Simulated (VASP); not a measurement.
CaZrN2, 4 atoms in the cell. The structure is tetragonal, space group P4/mmm (No. 123). Conventional cell: a = 3.349 Å, b = 3.349 Å, c = 4.621 Å, α = 90.00°, β = 90.00°, γ = 90.00°. Ca (site symmetry 4/mmm) has 6 N at 2.31 to 2.37 Å within 3.1 Å. Within 3.1 Å of N (site symmetry 4/mmm) lie 2 Ca at 2.31 Å and 4 Zr at 2.37 Å. Within 3.1 Å of N (site symmetry 4/mmm) lie 2 Zr at 2.31 Å and 4 Ca at 2.37 Å. Zr (site symmetry 4/mmm) has 6 N at 2.31 to 2.37 Å within 3.1 Å. 

```yaml
Program: VASP 6.6.1
Task: single point
Functional: LDA
Potentials_or_basis: VASP PAW LDA potentials, release 64 (Ca_sv, N, Zr_sv)
Cutoff: 600 eV
k_mesh: 6 × 6 × 4
Occupations: fermi-dirac, width 0.02 eV
Spin: no spin polarisation
Dipole_correction: no
Further_INCAR_settings: ALGO = Normal; EDIFF = 1e-06; NBANDS = 24
```

Potentials or basis: VASP PAW LDA potentials, release 64 (Ca_sv, N, Zr_sv).

The run is started by

```bash
$ cat potpaw_LDA.64/Ca_sv/POTCAR potpaw_LDA.64/N/POTCAR potpaw_LDA.64/Zr_sv/POTCAR > POTCAR
$ mpirun -np 1 vasp_std > vasp.out
```

Hardware: 1 thread of Intel(R) Xeon(R) Processor (Emerald Rapids), with other jobs on the host.

Estimate the wall time of this run.

Run time: 37 s on 1 thread of Intel(R) Xeon(R) Processor (Emerald Rapids), on a shared host, peak memory 0.19 GiB. Counts: scf iterations 15, k points 30.
